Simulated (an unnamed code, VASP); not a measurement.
**Al2GaP3: VASP beside the unnamed code**

```
Al Ga P
1.0
     6.72500    0.00000    0.00000
    -3.36250    5.82402    0.00000
     0.00000    0.00000    6.39058
Al Ga P
4 2 6
Direct
  0.00000 0.00000 0.00046
  0.66674 0.66674 0.49981
  0.33326 0.00000 0.49981
  0.00000 0.33326 0.49981
  0.33333 0.66667 0.00115
  0.66667 0.33333 0.00115
  0.33333 0.66667 0.37573
  0.00000 0.00000 0.37436
  0.66667 0.33333 0.37573
  0.66700 0.66700 0.87400
  0.33300 0.00000 0.87400
  0.00000 0.33300 0.87400
```

Alike in both runs: functional PBE; k mesh 3 × 3 × 4; occupations gaussian, width 0.1 eV; no spin polarisation.

The unnamed code relaxed the structure, and its values are those at the end. VASP's run is a single point on that final structure, the one shown.

|  | VASP | unnamed code |
| --- | --- | --- |
| version | VASP 6.6.1 | unnamed code |
| potentials or method | VASP PAW PBE potentials, release 64 (Al, Ga_d, P) | scalar-relativistic, plane waves, PAW |
| plane-wave cutoff (eV) | 520 | 420 |
| valence electrons in the cell | 68 | 68 |

|  | VASP | unnamed code | unnamed code less VASP |
| --- | --- | --- | --- |
| gap on the k mesh at the Fermi level (eV) | 1.70 | 1.71 | +0.003 |
| least direct gap on the mesh (eV) | 1.85 | 1.85 | +0.003 |
| pressure (GPa) | 0.0 | 0.1 | +0.07 |
| rms of the force components (eV/Å) | 0.005 | 0.004 | -0.0007 |

Run times:

- unnamed code: 112 s of wall time on 1 thread of an Intel Xeon at 2.5 GHz (Skylake/Cascade Lake), started by `dft run input.yaml --threads 1 --pin off --max-ram 2560MiB --backend cpu --events-out ev --progress --plain --runs-dir out`.

Each time is that of a single run on a shared host, so it is rough. The unnamed code's time covers its whole relaxation, of 5 steps. The unnamed code was a development build.
